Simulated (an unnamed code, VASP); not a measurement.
## Two plane-wave programs on Mo

```xyz
1
Lattice="-1.5734 1.5734 1.5734 1.5734 -1.5734 1.5734 1.5734 1.5734 -1.5734" Properties=species:S:1:pos:R:3 pbc="T T T"
Mo    0.0000    0.0000    0.0000
```

Alike in both runs: task relaxation of cell and atoms; functional PBE; dispersion D4; k mesh 15 × 15 × 15; no spin polarisation.

|  | VASP | unnamed code |
| --- | --- | --- |
| version | VASP 6.6.1 | unnamed code |
| potentials or method | VASP PAW PBE potentials, release 64 (Mo_sv), cutoff 500 eV | plane waves, PAW |
| occupations | methfessel-paxton of order 1, width 0.1 eV | methfessel-paxton of order 1 |
| valence electrons in the cell | 14 | 14 |

The unnamed code gave:

```
relaxed volume (Å³/atom)                                                      : 15.46
relaxed length of the cell vector where the two differ most in proportion (Å) : 2.718
```

Q: Estimate VASP's values.

A: Relaxed volume (Å³/atom): 15.49; relaxed length of the cell vector where the two differ most in proportion (Å): 2.720.
